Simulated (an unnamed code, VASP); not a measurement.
# GaSb2 in VASP and in the unnamed code

```
Ga Sb
1.0
     5.97127    0.00000    0.00000
     0.00000    5.97127    0.00000
     0.00000    0.00000    5.97127
Ga Sb
2 4
Cartesian
  0.0000 0.0000 0.0000
  2.9856 2.9856 2.9856
  1.4928 1.4928 1.4928
  1.4928 4.4784 4.4784
  4.4784 4.4784 1.4928
  4.4784 1.4928 4.4784
```

Alike in both runs: functional PBE; k mesh 6 × 6 × 6; occupations gaussian, width 0.1 eV; no spin polarisation.

The unnamed code relaxed the structure, and its values are those at the end. VASP's run is a single point on that final structure, the one shown.

```csv
,VASP,unnamed code
version,VASP 6.6.1,unnamed code
potentials or method,"VASP PAW PBE potentials, release 64 (Ga_d, Sb)","scalar-relativistic, plane waves, PAW"
plane-wave cutoff (eV),520,420
valence electrons in the cell,46,86
```

|  | VASP | unnamed code | unnamed code less VASP |
| --- | --- | --- | --- |
| gap on the k mesh at the Fermi level (eV) | none | none | - |
| pressure (GPa) | 0.0 | 0.0 | -0.01 |

A gap of «none» marks a metal or a gap that the smearing closes. The functional is the same, so the differences come from potentials, cutoffs and numerics. VASP's potentials hold 46 valence electrons a cell and the unnamed code's 86, so a difference there can come from the potentials and not from the codes.

Neither program's run includes spin-orbit coupling.

Cost of the runs:

- unnamed code: 25 s of wall time on 1 thread of an Intel Xeon 6975P-C (Granite Rapids), started by `dft run input.yaml --threads 1 --pin off --max-ram 2560MiB --backend cpu --events-out ev --progress --plain --runs-dir out`.

Each time is that of a single run on a shared host, so it is rough. The unnamed code's time covers its whole relaxation, of 3 steps. The unnamed code was a development build. These times show the scale of the cost.
